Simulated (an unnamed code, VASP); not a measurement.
## Two plane-wave programs on Ta

File POSCAR:

```
Ta
1.0
   -1.6512800000      1.6512800000      1.6512800000
    1.6512800000     -1.6512800000      1.6512800000
    1.6512800000      1.6512800000     -1.6512800000
Ta
1
Direct
    0.0000000000      0.0000000000      0.0000000000
```

The input INCAR.step1:

```
PREC = Accurate
ENCUT = 600
EDIFF = 1E-5
ISMEAR = -1
SIGMA = 0.05
LREAL = F
LASPH = T
NELM = 60
ALGO = Normal
LWAVE = T
LCHARG = F
GGA = PE
NBANDS = 12
```

File INCAR.step2:

```
PREC = Accurate
ENCUT = 600
EDIFF = 1E-7
ISMEAR = -1
SIGMA = 0.05
LREAL = F
LASPH = T
NELM = 60
ALGO = Normal
ISIF = 3
LWAVE = F
LCHARG = F
GGA = PE
LHFCALC = T
AEXX = 1.0
ALDAC = 0.0
AGGAC = 0.0
PRECFOCK = Normal
IBRION = 2
NSW = 60
EDIFFG = -0.01
ISTART = 1
```

Contents of KPOINTS:

```
regular mesh
0
Gamma
  6 6 6
```

input.yaml

```yaml
crystal:
  lattice:
    - [-1.65128, 1.65128, 1.65128]
    - [1.65128, -1.65128, 1.65128]
    - [1.65128, 1.65128, -1.65128]
  atoms:
    - { symbol: Ta, position: [0.0, 0.0, 0.0] }
hamiltonian:
  xc: hf
  pseudopotentials: { kind: paw }
kpoints:
  mp_grid: { grid: [6, 6, 6] }
scf:
  occupations: { method: fermi_dirac, width: 0.05 }
output:
  forces: true
  stress: true
relax:
  f_tol: 0.01
  max_steps: 40
  cell: { stress_tol: 0.05 }
```

Alike in both runs: task relaxation of cell and atoms; functional HF; k mesh 6 × 6 × 6; occupations fermi-dirac, width 0.05 eV; no spin polarisation.

|  | VASP | unnamed code |
| --- | --- | --- |
| version | VASP 6.6.1 | unnamed code |
| potentials or method | VASP PAW PBE potentials, release 64 (Ta_pv) | unnamed-code PAW |
| plane-wave cutoff (eV) | 600 | 420 |
| valence electrons in the cell | 11 | 13 |

VASP gave:

| Quantity | Value |
| --- | --- |
| gap on the k mesh at the Fermi level, each at its own relaxed structure (eV) | none |
| relaxed volume (Å³/atom) | 18.91 |
| relaxed length of the cell vector where the two differ most in proportion (Å) | 2.907 |

Task: Which values does the unnamed code return?

Result: gap on the k mesh at the Fermi level, each at its own relaxed structure (eV): none; relaxed volume (Å³/atom): 19.54; relaxed length of the cell vector where the two differ most in proportion (Å): 2.939.

VASP's potentials were made for PBE, not for HF. A gap of «none» marks a metal or a gap that the smearing closes. VASP's potentials hold 11 valence electrons a cell and the unnamed code's 13, so a difference there can come from the potentials and not from the codes.

The k mesh is coarse, so the values compare programs but aren't converged. Neither program's run includes spin-orbit coupling. Noted on the unnamed code's run: the plane-wave basis is chosen anew once the cell has moved, so the energies of steps on either side of that aren't comparable.

Time and hardware:

- unnamed code: 51 s of wall time on 2 threads of an Intel Xeon at 2.7 GHz, started by `dft run input.yaml --threads 2 --pin off --max-ram 5632MiB --backend cpu --events-out ev --progress --plain --runs-dir out`.

Each time is that of a single run on a shared host, so it is rough. The unnamed code's time covers its whole relaxation, of 7 steps. The unnamed code was a development build.
